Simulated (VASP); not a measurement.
A run of VASP 6.6.1 is set up as follows.

Contents of INCAR:

```
SYSTEM = BN
PREC = Accurate
ENCUT = 520
EDIFF = 1E-8
ISMEAR = -1
SIGMA = 0.02
LREAL = .FALSE.
LASPH = .TRUE.
NELM = 120
ALGO = Normal
ISIF = 2
LWAVE = .FALSE.
LCHARG = .FALSE.
GGA = PE
LEFG = .TRUE.
NBANDS = 16
GGA_COMPAT = .FALSE.
```

KPOINTS

```
regular mesh
0
G
  14 14 4
  0 0 0
```

POSCAR

```
BN
1.0
    2.5016395345      0.0000000000      0.0000000000
   -1.2508197673      2.1664833880      0.0000000000
    0.0000000000      0.0000000000      7.3693201700
B N
2 2
Direct
    0.6666666667      0.3333333333      0.7500000000
    0.3333333333      0.6666666667      0.2500000000
    0.0000000000      0.0000000000      0.7500000000
    0.0000000000      0.0000000000      0.2500000000
```

Potentials or basis: VASP PAW PBE potentials, release 64 (B, N).

Run with:

```bash
$ cat potpaw_PBE.64/B/POTCAR potpaw_PBE.64/N/POTCAR > POTCAR
$ mpirun -np 1 vasp_std > vasp.out
```

Task: Predict the pressure.

Result: 3.2 GPa.

Task: Estimate the band gap on the k mesh.

Result: 3.90 eV (least direct gap 4.30 eV).

Electric field gradients, principal values (V/Å²):
| atom | least | middle | greatest (by size) |
| --- | --- | --- | --- |
| 1 B | -17.411 | -17.411 | 34.822 |
| 2 B | -17.411 | -17.411 | 34.822 |
| 3 N | -1.371 | -1.373 | 2.745 |
| 4 N | -1.371 | -1.373 | 2.745 |

Caveat: the cell stands under pressure; without QUAD_EFG the Cq values of the log hold for a quadrupole moment of 1 mb, not for the nuclei; this functional lacks dispersion, which binds layers or chains, so the pressure and a relaxed spacing across them are unreliable. A k mesh can miss the band edges.

Cost: the VASP run behind this (4 atoms in its input) needed 50 s of wall time on one MPI rank of Intel Xeon 8481C. The host was shared with other jobs.
